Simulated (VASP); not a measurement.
# ScInTeSe (F222) in VASP: single point with PBE

Aim: the single point of ScInTeSe with PBE.

Everything below comes from runs of VASP 6.6.1. Logs are shortened: lines on timing, memory, paths and dates and some standing lists are left out, and cuts for length are marked.

**1. The cell of the first run**

It takes space group F222 (No. 22, orthorhombic). Conventional cell: a = 6.046 Å, b = 6.054 Å, c = 10.696 Å, α = 90.00°, β = 90.00°, γ = 90.00°. Sc (site symmetry 222) has 4 Se at 3.02 to 3.03 Å and 4 In at 3.42 Å and 4 Te at 3.42 Å within 4.0 Å. In (site symmetry 222) has 4 Te at 3.02 to 3.03 Å and 4 Sc at 3.42 Å and 4 Se at 3.42 Å within 4.0 Å. Te (site symmetry 222) has 4 In at 3.02 to 3.03 Å and 4 Sc at 3.42 Å and 4 Se at 3.42 Å within 4.0 Å. Se (site symmetry 222) has 4 Sc at 3.02 to 3.03 Å and 4 In at 3.42 Å and 4 Te at 3.42 Å within 4.0 Å.

**2. Single point, PBE**

Input file INCAR:

```
SYSTEM = ScInTeSe
PREC = Accurate ; ENCUT = 500
EDIFF = 1E-6 ; ISMEAR = 0
SIGMA = 0.15 ; LREAL = .FALSE.
LASPH = .TRUE. ; NELM = 120
ALGO = Normal ; ISIF = 2
LWAVE = .FALSE. ; LCHARG = .FALSE.
GGA = PE ; NBANDS = 26
GGA_COMPAT = .FALSE.
```

Input file KPOINTS:

```
regular mesh
0
G
  3 3 3
  0 0 0
```

Input file POSCAR:

```
ScInTeSe
1.0
    0.0000000000      3.0267546808      5.3479521274
    3.0228878847      0.0000000000      5.3479521274
    3.0228878847      3.0267546808      0.0000000000
Sc In Te Se
1 1 1 1
Direct
    0.5000000000      0.5000000000      0.5000000000
    0.7500000000      0.7500000000      0.7500000000
    0.2500000000      0.2500000000      0.2500000000
    0.0000000000      0.0000000000      0.0000000000
```

Potentials or basis: VASP PAW PBE potentials, release 64 (Sc_sv, In_d, Te, Se).

On the command line:

```sh
cat potpaw_PBE.64/Sc_sv/POTCAR potpaw_PBE.64/In_d/POTCAR potpaw_PBE.64/Te/POTCAR potpaw_PBE.64/Se/POTCAR > POTCAR
mpirun -np 1 vasp_std > vasp.out
```

OUTCAR:

```text
SYSTEM = ScInTeSe
   PREC = Accurate
   ENCUT = 500
   EDIFF = 1E-6
   ISMEAR = 0
   LREAL = .FALSE.
   LASPH = .TRUE.
   NELM = 120
   ISIF = 2
   GGA = PE

 ion  position               nearest neighbor table
   1  0.500  0.500  0.500-   4 3.02   4 3.02   4 3.03   4 3.03   3 3.42   2 3.42   3 3.42   2 3.42
                             3 3.42   2 3.42   2 3.42   3 3.42
   2  0.750  0.750  0.750-   3 3.02   3 3.02   3 3.03   3 3.03   1 3.42   1 3.42   1 3.42   1 3.42

   3  0.250  0.250  0.250-   2 3.02   2 3.02   2 3.03   2 3.03   1 3.42   1 3.42   1 3.42   1 3.42

   4  0.000  0.000  0.000-   1 3.02   1 3.02   1 3.03   1 3.03

  LATTYP: Found a face centered orthorhombic cell.
 ALAT       =     6.0457757694
 B/A-ratio  =     1.0012791728
 C/A-ratio  =     1.7691533168

  Lattice vectors:

 A1 = (   0.0000000000,   3.0267546808,   5.3479521274)
 A2 = (   3.0228878847,   0.0000000000,   5.3479521274)
 A3 = (   3.0228878847,   3.0267546808,   0.0000000000)

Analysis of symmetry for initial positions (statically):
=====================================================================
 Subroutine PRICEL returns:
 Original cell was already a primitive cell.

 Routine SETGRP: Setting up the symmetry group for a
 face centered orthorhombic supercell.

 Subroutine GETGRP returns: Found  4 space group operations
 (whereof  4 operations were pure point group operations)
 out of a pool of  8 trial point group operations.

The static configuration has the point symmetry D_2 .

Analysis of symmetry for dynamics (positions and initial velocities):
=====================================================================
 Subroutine PRICEL returns:
 Original cell was already a primitive cell.

 Routine SETGRP: Setting up the symmetry group for a
 face centered orthorhombic supercell.

 Subroutine GETGRP returns: Found  4 space group operations
 (whereof  4 operations were pure point group operations)
 out of a pool of  8 trial point group operations.

The dynamic configuration has the point symmetry D_2 .

 Subroutine INISYM returns: Found  4 space group operations
 (whereof  4 operations are pure point group operations),
 and found     1 'primitive' translations

----------------------------------------------------------------------------------------

                                     Primitive cell

[... 75 lines left out ...]
   ENCUT  =  500.0 eV  36.75 Ry    6.06 a.u.  11.20 11.20  7.80*2*pi/ulx,y,z
   NELM   =    120;   NELMIN=  2; NELMDL= -5     # of ELM steps
   EDIFF  = 0.1E-05   stopping-criterion for ELM
   LREAL  =      F    real-space projection
   EDIFFG = 0.1E-04   stopping-criterion for IOM
   NSW    =      0    number of steps for IOM
   IBRION =     -1    ionic relax: 0-MD 1-quasi-New 2-CG
   NFREE  =      0    steps in history (QN), initial steepest desc. (CG)
   ISIF   =      2    stress and relaxation
   ISYM   =      2    0-nonsym 1-usesym 2-fastsym
   POTIM  = 0.5000    time-step for ionic-motion
   TEBEG  =    0.0;   TEEND  =   0.0 temperature during run
   PSTRESS=    0.0 pullay stress
   NELECT =      36.0000    total number of electrons
   NUPDOWN=      -1.0000    fix difference up-down
   EMIN   =  10.00;   EMAX   =-10.00  energy-range for DOS
   EFERMI =   0.00;   METHOD = LEGACY
   ISMEAR =     0;   SIGMA  =   0.15  broadening in eV -4-tet -1-fermi 0-gaus
   EFERMI_NEDOS =   21; number of points for ismear=-14 and -15
   IALGO  =     38    algorithm
   IMIX   =      4    mixing-type and parameters
     AMIX     =   0.40;   BMIX     =  1.00
     AMIX_MAG =   1.60;   BMIX_MAG =  1.00
  volume/ion in A,a.u.               =      24.47       165.10
  Fermi-wavevector in a.u.,A,eV,Ry     =   1.173015  2.216676 18.721116  1.375963
  Thomas-Fermi vector in A             =   2.309434
   LORBIT       =      0    0 simple, 1 ext, 2 COOP (PROOUT), +10 PAW based schemes
   GGA     = PE    functional components
   LHFCALC =     F    Hartree Fock is set to
   AEXX    =    0.0000 exact exchange contribution
   IVDW    =     0    specifies the selected vdW correction
   LEPSILON=     F    determine dielectric tensor
   LRPA    =     F    only Hartree local field effects (RPA)
 non-spin polarized calculation
 Gauss-broadening in eV      SIGMA  =   0.15
  energy-cutoff  :      500.00
  volume of cell :       97.86
 maximum number of plane-waves:      2494
 NGX is ok and might be reduce to    48
   NGX = 23   NGY = 23   NGZ = 15

 number of electron      36.0000004 magnetization

 Free energy of the ion-electron system (eV)
  ---------------------------------------------------
  ext. energy  EPLUGINS =         0.00000000
  ---------------------------------------------------
  free energy    TOTEN  =       -17.62123694 eV

  energy without entropy =      -17.59732251  energy(sigma->0) =      -17.60927972

 E-fermi :   6.7467     XC(G=0): -10.1849

 val. band max:        6.6710094926   @ k =  -0.3333   0.3333   0.0000
 cond. band min:       7.1075175535   @ k =  -0.3333   0.3333   0.0000
 fundamental gap:      0.4365080610
 Fermi energy:         6.7466849174

 k-point     1 :       0.0000    0.0000    0.0000
  band No.  band energies     occupation
      1     -44.1374      2.00000
      2     -22.7456      2.00000
      3     -22.7154      2.00000
      4     -22.7144      2.00000
      5      -7.8690      2.00000
      6      -7.7793      2.00000
[... 221 lines left out ...]
     25      10.0817      0.00000
     26      11.5979      0.00000

------------------------ aborting loop because EDIFF is reached ----------------------------------------

  FORCE on cell =-STRESS in cart. coord.  units (eV):
  Direction    XX          YY          ZZ          XY          YZ          ZX
  --------------------------------------------------------------------------------------
  -------------------------------------------------------------------------------------
  Total       -0.0842193     -0.1575786     -0.1178518      0.0000000      0.0000000      0.0000000
  in kB       -1.3788128     -2.5798292     -1.9294352      0.0000000      0.0000000      0.0000000
  external PRESSURE =      -1.9626924 kB  Pullay stress =       0.0000000 kB

 VOLUME and BASIS-vectors are now :
 -----------------------------------------------------------------------------
  energy-cutoff  :      500.00
  volume of cell :       97.86
      direct lattice vectors                 reciprocal lattice vectors
     0.000000000  3.026754681  5.347952127    -0.165404745  0.165193434  0.093493731
     3.022887885  0.000000000  5.347952127     0.165404745 -0.165193434  0.093493731
     3.022887885  3.026754681  0.000000000     0.165404745  0.165193434 -0.093493731

 POSITION                                       TOTAL-FORCE (eV/Angst)
 -----------------------------------------------------------------------------------
      3.02289      3.02675      5.34795        -0.000000     -0.000000     -0.000000
      4.53433      4.54013      8.02193         0.000000     -0.000000     -0.000000
      1.51144      1.51338      2.67398         0.000000     -0.000000     -0.000000
      0.00000      0.00000      0.00000         0.000000      0.000000      0.000000
 -----------------------------------------------------------------------------------
    total drift:                               -0.000001     -0.000001      0.000001

  FREE ENERGIE OF THE ION-ELECTRON SYSTEM (eV)
  ---------------------------------------------------
  free  energy   TOTEN  =       -17.6212369412 eV

  energy  without entropy=      -17.5973225067  energy(sigma->0) =      -17.60927972
```

OSZICAR:

```text
N       E                     dE             d eps       ncg     rms          rms(c)
DAV:   1     0.367891405638E+03    0.36789E+03   -0.16371E+04   416   0.144E+03
DAV:   2     0.157712617842E+02   -0.35212E+03   -0.34573E+03   416   0.424E+02
DAV:   3    -0.181460202612E+02   -0.33917E+02   -0.32903E+02   562   0.137E+02
DAV:   4    -0.200061119291E+02   -0.18601E+01   -0.18474E+01   584   0.317E+01
DAV:   5    -0.200826327569E+02   -0.76521E-01   -0.76496E-01   656   0.719E+00    0.106E+01
DAV:   6    -0.177177178104E+02    0.23649E+01   -0.99224E+00   582   0.217E+01    0.540E+00
DAV:   7    -0.176801779160E+02    0.37540E-01   -0.16475E+00   592   0.882E+00    0.336E+00
DAV:   8    -0.176676360774E+02    0.12542E-01   -0.84475E-01   574   0.556E+00    0.167E+00
DAV:   9    -0.176231217185E+02    0.44514E-01   -0.41651E-01   568   0.385E+00    0.482E-01
DAV:  10    -0.176272861917E+02   -0.41645E-02   -0.86483E-02   564   0.168E+00    0.578E-01
DAV:  11    -0.176215346066E+02    0.57516E-02   -0.21014E-02   552   0.934E-01    0.117E-01
DAV:  12    -0.176212931942E+02    0.24141E-03   -0.40881E-03   600   0.337E-01    0.776E-02
DAV:  13    -0.176212572239E+02    0.35970E-04   -0.14822E-04   584   0.805E-02    0.661E-02
DAV:  14    -0.176212445207E+02    0.12703E-04   -0.19153E-05   568   0.287E-02    0.247E-02
DAV:  15    -0.176212371707E+02    0.73500E-05   -0.34977E-05   574   0.356E-02    0.725E-03
DAV:  16    -0.176212369412E+02    0.22953E-06   -0.85314E-07   306   0.596E-03
   1 F= -.17621237E+02 E0= -.17609280E+02  d E =-.239144E-01
```

stdout:

```text
POSCAR found type information on POSCAR ScInTeSe
 POSCAR found :  4 types and       4 ions
 scaLAPACK will be used
 LDA part: xc-table for (Slater+PW92), standard interpolation
 POSCAR, INCAR and KPOINTS ok, starting setup
 FFT: planning ... GRIDC
 FFT: planning ... GRID_SOFT
 FFT: planning ... GRID
 WAVECAR not read
 entering main loop
```

Wall time 83 s (1 thread of Intel Xeon 8259CL, shared host); peak memory 0.26 GiB.

What came out:

```
Free energy            : -17.6212 eV
Pressure               : -0.2 GPa
Band gap on the k mesh : zero (band 18 reaches 6.67 eV, above the bottom of band 19 at 6.65 eV)
```

Caveat: the k points lie up to 0.53 Å⁻¹ apart; spin-orbit coupling is left out, which moves the levels of the heavy elements.
